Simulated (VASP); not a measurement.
# Pt (Fm-3m) in VASP: a series of runs

Runs on Pt. Level: PBE. Tasks: single point, relaxation of cell and atoms.

Everything below comes from runs of VASP 6.6.1. Logs are shortened: lines on timing, memory, paths and dates and some standing lists are left out, and cuts for length are marked.

## 1. The cell of the first run

The structure is cubic, space group Fm-3m (No. 225). Conventional cell: a = 6.666 Å, b = 6.666 Å, c = 6.666 Å, α = 90.00°, β = 90.00°, γ = 90.00°. Within 3.8 Å of Pt (site symmetry -43m) lie 10 Pt at 2.89 to 3.33 Å. Pt (site symmetry m-3m) has 8 Pt at 2.89 Å within 3.8 Å.

The cell was generated, and may not be a known phase.

## 2. Single point, PBE

INCAR

```
SYSTEM = Pt
ALGO = Normal ; EDIFF = 1E-6
ENCUT = 500 ; GGA = PE
GGA_COMPAT = .FALSE. ; ISIF = 2
ISMEAR = 0 ; LASPH = .TRUE.
LCHARG = .FALSE. ; LREAL = .FALSE.
LWAVE = .FALSE. ; NBANDS = 22
NELM = 120 ; PREC = Accurate
SIGMA = 0.1
```

KPOINTS

```
k-points
0
G
  4 4 4
  0 0 0
```

POSCAR

```
Pt
1.0
    0.0000000000      3.3329789300      3.3329789300
    3.3329789300      0.0000000000      3.3329789300
    3.3329789300      3.3329789300      0.0000000000
Pt
3
Direct
    0.2500000000      0.2500000000      0.2500000000
    0.7500000000      0.7500000000      0.7500000000
    0.0000000000      0.0000000000      0.0000000000
```

Potentials or basis: VASP PAW PBE potentials, release 64 (Pt).

Started as:

```bash
cat potpaw_PBE.64/Pt/POTCAR > POTCAR
mpirun -np 1 vasp_std > vasp.out
```

OUTCAR:

```text
SYSTEM = Pt
   EDIFF = 1E-6
   ENCUT = 500
   GGA = PE
   ISIF = 2
   ISMEAR = 0
   LASPH = .TRUE.
   LREAL = .FALSE.
   NELM = 120
   PREC = Accurate

 ion  position               nearest neighbor table
   1  0.250  0.250  0.250-   3 2.89   3 2.89   3 2.89   3 2.89   2 3.33   2 3.33   2 3.33   2 3.33
                             2 3.33   2 3.33
   2  0.750  0.750  0.750-   3 2.89   3 2.89   3 2.89   3 2.89   1 3.33   1 3.33   1 3.33   1 3.33
                             1 3.33   1 3.33
   3  0.000  0.000  0.000-   2 2.89   2 2.89   2 2.89   1 2.89   2 2.89   1 2.89   1 2.89   1 2.89

  LATTYP: Found a face centered cubic cell.
 ALAT       =     6.6659578600

  Lattice vectors:

 A1 = (   0.0000000000,   3.3329789300,   3.3329789300)
 A2 = (   3.3329789300,   0.0000000000,   3.3329789300)
 A3 = (   3.3329789300,   3.3329789300,   0.0000000000)

Analysis of symmetry for initial positions (statically):
=====================================================================
 Subroutine PRICEL returns:
 Original cell was already a primitive cell.

 Routine SETGRP: Setting up the symmetry group for a
 face centered cubic supercell.

 Subroutine GETGRP returns: Found 48 space group operations
 (whereof 48 operations were pure point group operations)
 out of a pool of 48 trial point group operations.

The static configuration has the point symmetry O_h .

Analysis of symmetry for dynamics (positions and initial velocities):
=====================================================================
 Subroutine PRICEL returns:
 Original cell was already a primitive cell.

 Routine SETGRP: Setting up the symmetry group for a
 face centered cubic supercell.

 Subroutine GETGRP returns: Found 48 space group operations
 (whereof 48 operations were pure point group operations)
 out of a pool of 48 trial point group operations.

The dynamic configuration has the point symmetry O_h .

 Subroutine INISYM returns: Found 48 space group operations
 (whereof 48 operations are pure point group operations),
 and found     1 'primitive' translations

----------------------------------------------------------------------------------------

                                     Primitive cell

  volume of cell :      74.0504

  direct lattice vectors                    reciprocal lattice vectors
     0.000000000  3.332978930  3.332978930    -0.150015950  0.150015950  0.150015950
     3.332978930  0.000000000  3.332978930     0.150015950 -0.150015950  0.150015950
     3.332978930  3.332978930  0.000000000     0.150015950  0.150015950 -0.150015950

  length of vectors
     4.713544006  4.713544006  4.713544006     0.259835247  0.259835247  0.259835247

  position of ions in fractional coordinates (direct lattice)
     0.250000000  0.250000000  0.250000000
     0.750000000  0.750000000  0.750000000
     0.000000000  0.000000000  0.000000000

  ion indices of the primitive-cell ions
   primitive index   ion index
                 1           1
                 2           2
                 3           3

----------------------------------------------------------------------------------------

 KPOINTS: k-points

Automatic generation of k-mesh.
 Grid dimensions read from file:
 generate k-points for:    4    4    4

 Generating k-lattice:

  Cartesian coordinates                     Fractional coordinates (reciprocal lattice)
    -0.037503987  0.037503987  0.037503987     0.250000000  0.000000000  0.000000000
     0.037503987 -0.037503987  0.037503987     0.000000000  0.250000000  0.000000000
     0.037503987  0.037503987 -0.037503987     0.000000000  0.000000000  0.250000000

  Length of vectors
     0.064958812  0.064958812  0.064958812

  Shift w.r.t. Gamma in fractional coordinates (k-lattice)
     0.000000000  0.000000000  0.000000000

 Subroutine IBZKPT returns following result:
 ===========================================

 Found      8 irreducible k-points:

 Following reciprocal coordinates:
            Coordinates               Weight
  0.000000  0.000000  0.000000      1.000000
  0.250000  0.000000  0.000000      8.000000
  0.500000  0.000000  0.000000      4.000000
  0.250000  0.250000  0.000000      6.000000
  0.500000  0.250000  0.000000     24.000000
 -0.250000  0.250000  0.000000     12.000000
  0.500000  0.500000  0.000000      3.000000
 -0.250000  0.500000  0.250000      6.000000
   k-points           NKPTS =      8   k-points in BZ     NKDIM =      8   number of bands    NBANDS=     22
   number of dos      NEDOS =    301   number of ions     NIONS =      3
   total plane-waves  NPLWV =  46656
   dimension x,y,z NGX =    36 NGY =   36 NGZ =   36
   dimension x,y,z NGXF=    72 NGYF=   72 NGZF=   72
   ions per type =               3
   NGX,Y,Z   is equivalent  to a cutoff of  12.70, 12.70, 12.70 a.u.
   NGXF,Y,Z  is equivalent  to a cutoff of  25.39, 25.39, 25.39 a.u.
 SYSTEM =  Pt
   PREC   = accura    normal or accurate (medium, high low for compatibility)
   ISTART =      0    job   : 0-new  1-cont  2-samecut
   ICHARG =      2    charge: 1-file 2-atom 10-const
   ISPIN  =      1    spin polarized calculation?
   LNONCOLLINEAR =      F non collinear calculations
   LSORBIT =      F    spin-orbit coupling
   LASPH  =      T    aspherical Exc in radial PAW
   ENCUT  =  500.0 eV  36.75 Ry    6.06 a.u.   8.59  8.59  8.59*2*pi/ulx,y,z
   NELM   =    120;   NELMIN=  2; NELMDL= -5     # of ELM steps
   EDIFF  = 0.1E-05   stopping-criterion for ELM
   LREAL  =      F    real-space projection
   EDIFFG = 0.1E-04   stopping-criterion for IOM
   NSW    =      0    number of steps for IOM
   IBRION =     -1    ionic relax: 0-MD 1-quasi-New 2-CG
   NFREE  =      0    steps in history (QN), initial steepest desc. (CG)
   ISIF   =      2    stress and relaxation
   ISYM   =      2    0-nonsym 1-usesym 2-fastsym
   POTIM  = 0.5000    time-step for ionic-motion
   TEBEG  =    0.0;   TEEND  =   0.0 temperature during run
   PSTRESS=    0.0 pullay stress
   NELECT =      30.0000    total number of electrons
   NUPDOWN=      -1.0000    fix difference up-down
   EMIN   =  10.00;   EMAX   =-10.00  energy-range for DOS
   EFERMI =   0.00;   METHOD = LEGACY
   ISMEAR =     0;   SIGMA  =   0.10  broadening in eV -4-tet -1-fermi 0-gaus
   EFERMI_NEDOS =   21; number of points for ismear=-14 and -15
   IALGO  =     38    algorithm
   IMIX   =      4    mixing-type and parameters
     AMIX     =   0.40;   BMIX     =  1.00
     AMIX_MAG =   1.60;   BMIX_MAG =  1.00
  volume/ion in A,a.u.               =      24.68       166.57
  Fermi-wavevector in a.u.,A,eV,Ry     =   1.211358  2.289136 19.965044  1.467389
  Thomas-Fermi vector in A             =   2.346877
   LORBIT       =      0    0 simple, 1 ext, 2 COOP (PROOUT), +10 PAW based schemes
   GGA     = PE    functional components
   LHFCALC =     F    Hartree Fock is set to
   AEXX    =    0.0000 exact exchange contribution
   IVDW    =     0    specifies the selected vdW correction
   LEPSILON=     F    determine dielectric tensor
   LRPA    =     F    only Hartree local field effects (RPA)
 non-spin polarized calculation
 Gauss-broadening in eV      SIGMA  =   0.10
  energy-cutoff  :      500.00
  volume of cell :       74.05
 maximum number of plane-waves:      1893
 NGX is ok and might be reduce to    36

 number of electron      30.0000000 magnetization

 Free energy of the ion-electron system (eV)
  ---------------------------------------------------
  ext. energy  EPLUGINS =         0.00000000
  ---------------------------------------------------
  free energy    TOTEN  =       -15.17411829 eV

  energy without entropy =      -15.11213851  energy(sigma->0) =      -15.14312840

 E-fermi :   4.1426     XC(G=0): -10.4555

 val. band max:        4.1166000333   @ k =   0.5000   0.0000   0.0000
 cond. band min:       4.1502047236   @ k =   0.2500   0.0000   0.0000
 fundamental gap:      0.0336046903
 Fermi energy:         4.1425611142

 k-point     1 :       0.0000    0.0000    0.0000
  band No.  band energies     occupation
      1      -2.0134      2.00000
      2       0.6981      2.00000
      3       0.6981      2.00000
      4       1.3874      2.00000
      5       1.3874      2.00000
      6       1.3874      2.00000
[... 14 lines left out ...]
     21      11.8221      0.00000
     22      12.7937      0.00000

 k-point     2 :       0.2500    0.0000    0.0000
  band No.  band energies     occupation
      1      -1.3297      2.00000
      2       0.9703      2.00000
      3       0.9703      2.00000
      4       1.0090      2.00000
      5       1.1865      2.00000
      6       1.1865      2.00000
[... 14 lines left out ...]
     21      12.2365      0.00000
     22      13.1191      0.00000

 k-point     3 :       0.5000    0.0000    0.0000
  band No.  band energies     occupation
      1      -0.2313      2.00000
      2       0.9608      2.00000
      3       1.0555      2.00000
      4       1.0555      2.00000
      5       1.4218      2.00000
      6       1.4218      2.00000
[... 14 lines left out ...]
     21      11.5829      0.00000
     22      13.0164      0.00000

 k-point     4 :       0.2500    0.2500    0.0000
  band No.  band energies     occupation
      1      -1.1123      2.00000
      2       0.8814      2.00000
      3       0.9436      2.00000
      4       1.0667      2.00000
      5       1.1270      2.00000
      6       1.1270      2.00000
[... 14 lines left out ...]
     21      11.9358      0.00000
     22      15.2928      0.00000

 k-point     5 :       0.5000    0.2500    0.0000
  band No.  band energies     occupation
      1      -0.0440      2.00000
      2       0.5083      2.00000
      3       0.8121      2.00000
      4       1.0378      2.00000
      5       1.2979      2.00000
      6       1.6058      2.00000
[... 14 lines left out ...]
     21      13.5671      0.00000
     22      14.2252      0.00000

 k-point     6 :      -0.2500    0.2500    0.0000
  band No.  band energies     occupation
      1      -0.4390      2.00000
      2       0.7782      2.00000
      3       0.8800      2.00000
      4       1.0877      2.00000
      5       1.2283      2.00000
      6       1.3873      2.00000
[... 14 lines left out ...]
     21      12.9772      0.00000
     22      13.9046      0.00000

 k-point     7 :       0.5000    0.5000    0.0000
  band No.  band energies     occupation
      1       0.2387      2.00000
      2       0.3189      2.00000
      3       0.6826      2.00000
      4       1.1023      2.00000
      5       1.1023      2.00000
      6       1.5593      2.00000
[... 14 lines left out ...]
     21      11.7871      0.00000
     22      18.3352      0.00000

 k-point     8 :      -0.2500    0.5000    0.2500
  band No.  band energies     occupation
      1       0.3900      2.00000
      2       0.3900      2.00000
      3       0.5240      2.00000
      4       1.1637      2.00000
      5       1.1867      2.00000
      6       2.0916      2.00000
[... 14 lines left out ...]
     21      12.7595      0.00000
     22      14.0570      0.00000

------------------------ aborting loop because EDIFF is reached ----------------------------------------

  FORCE on cell =-STRESS in cart. coord.  units (eV):
  Direction    XX          YY          ZZ          XY          YZ          ZX
  --------------------------------------------------------------------------------------
  -------------------------------------------------------------------------------------
  Total      -10.9892446    -10.9892446    -10.9892446     -0.0000000     -0.0000000      0.0000000
  in kB     -237.7665323   -237.7665323   -237.7665323     -0.0000000     -0.0000000      0.0000000
  external PRESSURE =    -237.7665323 kB  Pullay stress =       0.0000000 kB

 VOLUME and BASIS-vectors are now :
 -----------------------------------------------------------------------------
  energy-cutoff  :      500.00
  volume of cell :       74.05
      direct lattice vectors                 reciprocal lattice vectors
     0.000000000  3.332978930  3.332978930    -0.150015950  0.150015950  0.150015950
     3.332978930  0.000000000  3.332978930     0.150015950 -0.150015950  0.150015950
     3.332978930  3.332978930  0.000000000     0.150015950  0.150015950 -0.150015950

 POSITION                                       TOTAL-FORCE (eV/Angst)
 -----------------------------------------------------------------------------------
      1.66649      1.66649      1.66649         0.000000      0.000000      0.000000
      4.99947      4.99947      4.99947        -0.000000     -0.000000     -0.000000
      0.00000      0.00000      0.00000         0.000000     -0.000000      0.000000
 -----------------------------------------------------------------------------------
    total drift:                                0.000000      0.000000      0.000000

  FREE ENERGIE OF THE ION-ELECTRON SYSTEM (eV)
  ---------------------------------------------------
  free  energy   TOTEN  =       -15.1741182881 eV

  energy  without entropy=      -15.1121385080  energy(sigma->0) =      -15.14312840
```

It used 16 s of CPU time on 1 thread of Intel Xeon 8481C, on a shared host.

Results:

| Property | Result |
| --- | --- |
| Free energy | -15.1741 eV |
| Pressure | -23.8 GPa |
| Band gap on the k mesh | zero (bands 15 and 16 overlap by 0.50 eV) |

Levels at points of the mesh, in eV from the Fermi level:
```csv
k point,band 12,band 13,band 14,band 15,band 16,band 17,band 18,band 19
"(0.00, 0.00, 0.00)",-0.24,-0.24,-0.24,-0.10,-0.10,5.05,6.95,7.68
"(0.50, 0.00, 0.00)",-1.30,-0.54,-0.54,-0.03,-0.03,0.69,5.99,6.31
"(0.50, 0.50, 0.00)",-0.72,-0.14,0.16,0.16,0.58,0.63,2.40,2.40
```

Caveat: the k points lie up to 0.41 Å⁻¹ apart, too coarse for converged energies and pressures of a metal; spin-orbit coupling is left out, which moves the levels of the heavy elements.

(Continued in part 2 of 2.)

The gap in the log of VASP goes by the Fermi energy; the results here count the filled bands.